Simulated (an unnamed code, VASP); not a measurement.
Te in VASP and in the unnamed code

```
Te
1.0
     0.00000    2.31844    2.31844
     2.31844    0.00000    2.31844
     2.31844    2.31844    0.00000
Te
1
Cartesian
  0.0000 0.0000 0.0000
```

Alike in both runs: task single point; functional PBE; k mesh 18 × 18 × 18; occupations fermi-dirac, width 0.1 eV; no spin polarisation.

```csv
,VASP,unnamed code
version,VASP 6.6.1,unnamed code
potentials or method,"VASP PAW PBE potentials, release 64 (Te)","plane waves (420 eV) with PAW, scalar-relativistic"
plane-wave cutoff (eV),520,420
valence electrons in the cell,6,16
```

The unnamed code gave:

```
pressure (GPa) : 9.2
```

**Question.** Estimate VASP's values.

**Answer.** Pressure (GPa): 9.1.

VASP's potentials hold 6 valence electrons a cell and the unnamed code's 16, so a difference there can come from the potentials and not from the codes.

Neither program's run includes spin-orbit coupling.
